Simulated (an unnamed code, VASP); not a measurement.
**One calculation of SnAs, two programs**

The input INCAR:

```
PREC = Accurate ; ENCUT = 500
EDIFF = 1E-7 ; ISMEAR = -1
SIGMA = 0.15 ; LREAL = False
LASPH = True ; NELM = 120
ALGO = Normal ; ISIF = 3
LWAVE = False ; LCHARG = False
GGA = CA ; IBRION = 2
NSW = 80 ; EDIFFG = -0.001
GGA_COMPAT = False ; NELMIN = 4
```

File KPOINTS:

```
regular mesh
0
Gamma
  12 12 12
```

Contents of POSCAR:

```
SnAs
1.0
    0.0000000000      2.8344365178      2.8344365178
    2.8344365178      0.0000000000      2.8344365178
    2.8344365178      2.8344365178      0.0000000000
Sn As
1 1
Direct
    0.0000000000      0.0000000000      0.0000000000
    0.5000000000      0.5000000000      0.5000000000
```

Input for the unnamed code:

```yaml
crystal:
  lattice:
    - [0.0, 2.834436518, 2.834436518]
    - [2.834436518, 0.0, 2.834436518]
    - [2.834436518, 2.834436518, 0.0]
  atoms:
    - { symbol: Sn, position: [0.0, 0.0, 0.0] }
    - { symbol: As, position: [0.5, 0.5, 0.5] }
basis:
  ecutwfc: 420
kpoints:
  mp_grid: { grid: [12, 12, 12] }
hamiltonian:
  xc: lda
scf:
  occupations: { method: fermi_dirac, width: 0.15 }
output:
  forces: true
  stress: true
  eigenvalues: true
relax:
  adjacent_minimum: "off"
  f_tol: 0.001
  max_steps: 60
  cell: { stress_tol: 0.01 }
```

Alike in both runs: task relaxation of cell and atoms; functional LDA; k mesh 12 × 12 × 12; occupations fermi-dirac, width 0.15 eV; no spin polarisation.

```csv
,VASP,unnamed code
version,VASP 6.6.1,unnamed code
potentials or method,"VASP PAW LDA potentials, release 64 (Sn_d, As)","scalar-relativistic, plane waves, PAW"
plane-wave cutoff (eV),500,420
valence electrons in the cell,19,29
```

```tsv
	VASP	unnamed code	unnamed code less VASP
gap on the k mesh at the Fermi level, each at its own relaxed structure (eV)	none	none	-
relaxed volume (Å³/atom)	22.86	22.81	-0.054
relaxed length of the cell vector where the two differ most in proportion (Å)	4.014	4.011	-0.0031
```

LDA's correlation is that of Perdew and Zunger in VASP and of Perdew and Wang (1992) in the unnamed code. A gap of «none» marks a metal or a gap that the smearing closes. VASP's potentials hold 19 valence electrons a cell and the unnamed code's 29, so a difference there can come from the potentials and not from the codes.

Time and hardware:

- unnamed code: 16 s of wall time on 1 thread of an Arm Neoverse V1, started by `dft run input.yaml --threads 1 --pin off --max-ram 3072MiB --backend cpu --events-out ev --progress --plain --runs-dir out`.

Each run was timed once on a shared host, so it is rough. The unnamed code's time covers its whole relaxation, of 4 steps. The unnamed code was a development build.
